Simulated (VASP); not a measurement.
**TiAl: single point with PBE**

Crystal: TiAl.

```
Ti Al
1.0
     1.99722   -1.99722    0.00000
     1.99722    1.99722    0.00000
     0.00000    0.00000    4.06900
Ti Al
1 1
Direct
  0.00000 0.00000 0.00000
  0.50000 0.50000 0.50000
```

```yaml
Program: VASP 6.6.1
Task: single point
Functional: PBE
Potentials_or_basis: VASP PAW PBE potentials, release 64 (Ti_sv, Al)
Cutoff: 500 eV
k_mesh: 14 × 14 × 10
Occupations: gaussian, width 0.1 eV
Spin: no spin polarisation
Dipole_correction: no
Further_INCAR_settings: ALGO = Normal; EDIFF = 1e-06; NBANDS = 14
```

| Property | Result |
| --- | --- |
| Pressure | 0.0 GPa |
| Band gap on the k mesh | zero (an odd number of electrons rules out a gap without spin polarisation) |

Stress tensor (GPa, compression positive):
```
-0.13  0.00  0.00
 0.00 -0.13  0.00
 0.00  0.00  0.17
```

Levels at points of the mesh, in eV from the Fermi level:
```tsv
k point	band 6	band 7	band 8	band 9	band 10	band 11
(0.00, 0.00, 0.00)	-1.87	-0.85	-0.37	2.14	2.14	3.28
(0.50, 0.00, 0.00)	-4.54	-1.71	-0.26	1.73	2.50	4.30
(0.50, 0.50, 0.00)	-0.48	-0.48	-0.42	-0.22	-0.22	4.17
(0.00, 0.00, 0.50)	-5.27	-0.68	0.63	1.79	1.79	3.30
(0.50, 0.00, 0.50)	-2.95	-1.21	-1.16	1.36	1.78	2.27
(0.50, 0.50, 0.50)	-2.27	-2.27	1.74	2.11	2.70	4.16
```

Wall time 2.3 min on 1 thread of Intel Xeon 8481C, with other jobs on the host, peak memory 0.22 GiB.
